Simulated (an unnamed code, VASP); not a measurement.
## Two plane-wave programs on MgO

INCAR

```
SYSTEM = MgO
  PREC = Accurate
  ENCUT = 520
  EDIFF = 1E-6
  ISMEAR = 0
  SIGMA = 0.05
  LREAL = .FALSE.
  LASPH = .TRUE.
  NELM = 100
  ALGO = Normal
  ISIF = 2
  LWAVE = .FALSE.
  LCHARG = .TRUE.
  GGA = PE
  LELF = .TRUE.
  LVHAR = .TRUE.
  NBANDS = 26
```

Contents of KPOINTS:

```
Automatic mesh
0
G
  8 8 8
  0 0 0
```

The input POSCAR:

```
MgO
1.0
    3.5213164963      0.0000000000      0.0000000000
    1.7606582482     -3.0495495405     -4.2393824239
    1.7606582481      3.0495495406     -4.2393824239
Mg O
4 4
Direct
    0.8777949055      0.4555384278      0.7888717612
    0.3777949055      0.9555384278      0.2888717612
    0.1277949055      0.5388717612      0.2055384278
    0.6277949055      0.0388717612      0.7055384278
    0.6207540985      0.7125792348      0.0459125682
    0.1207540985      0.2125792348      0.5459125682
    0.3707540985      0.2959125682      0.9625792348
    0.8707540985      0.7959125682      0.4625792348
```

Input for the unnamed code:

```yaml
crystal:
  lattice:
    - [3.5213164963, 0.0, 0.0]
    - [1.7606582482, -3.0495495405, -4.2393824239]
    - [1.7606582481, 3.0495495406, -4.2393824239]
  atoms:
    - { symbol: Mg, position: [0.8777949055, 0.4555384278, 0.7888717612] }
    - { symbol: Mg, position: [0.3777949055, 0.9555384278, 0.2888717612] }
    - { symbol: Mg, position: [0.1277949055, 0.5388717612, 0.2055384278] }
    - { symbol: Mg, position: [0.6277949055, 0.0388717612, 0.7055384278] }
    - { symbol: O, position: [0.6207540985, 0.7125792348, 0.0459125682] }
    - { symbol: O, position: [0.1207540985, 0.2125792348, 0.5459125682] }
    - { symbol: O, position: [0.3707540985, 0.2959125682, 0.9625792348] }
    - { symbol: O, position: [0.8707540985, 0.7959125682, 0.4625792348] }
basis:
  ecutwfc: 520.0
kpoints:
  mp_grid: { grid: [8, 8, 8] }
hamiltonian:
  xc: pbe
  pseudopotentials: { kind: paw, paw: { folder: soft_1 } }
scf:
  occupations: { method: gaussian, width: 0.05 }
output:
  forces: true
  stress: true
  eigenvalues: true
```

Change from the starting cell: mode 12 frozen in at -0.036 Å and mode 21 at +0.000 Å (largest displacements).

Alike in both runs: task single point; functional PBE; k mesh 8 × 8 × 8; occupations gaussian, width 0.05 eV; no spin polarisation.

|  | VASP | unnamed code |
| --- | --- | --- |
| version | VASP 6.6.1 | unnamed code |
| potentials or method | VASP PAW PBE potentials, release 64 (Mg, O) | scalar-relativistic, plane waves, PAW |
| plane-wave cutoff (eV) | 520 | 520 |
| valence electrons in the cell | 32 | 64 |

```tsv
	VASP	unnamed code	unnamed code less VASP
gap on the k mesh at the Fermi level (eV)	3.26	3.28	+0.021
least direct gap on the mesh (eV)	3.26	3.28	+0.021
pressure (GPa)	-0.3	0.3	+0.60
traceless stress, the component that is largest in VASP (GPa)	0.61	0.71	+0.099
rms of the force components (eV/Å)	0.152	0.150	-0.0017
```

Atom by atom the forces differ by 0.002 eV/Å (rms over components). VASP's potentials hold 32 valence electrons a cell and the unnamed code's 64, so a difference there can come from the potentials and not from the codes.

How long it took:

- unnamed code: 40 s of wall time on 2 threads of an Arm Neoverse N1, started by `dft run input.yaml --threads 2 --pin off --max-ram 4096MiB --backend cpu --events-out ev --progress --plain --runs-dir out`.

Each run was timed once on a shared host, so it is rough. A run may also have computed things that aren't shown. The unnamed code was a development build. These times show the scale of the cost.
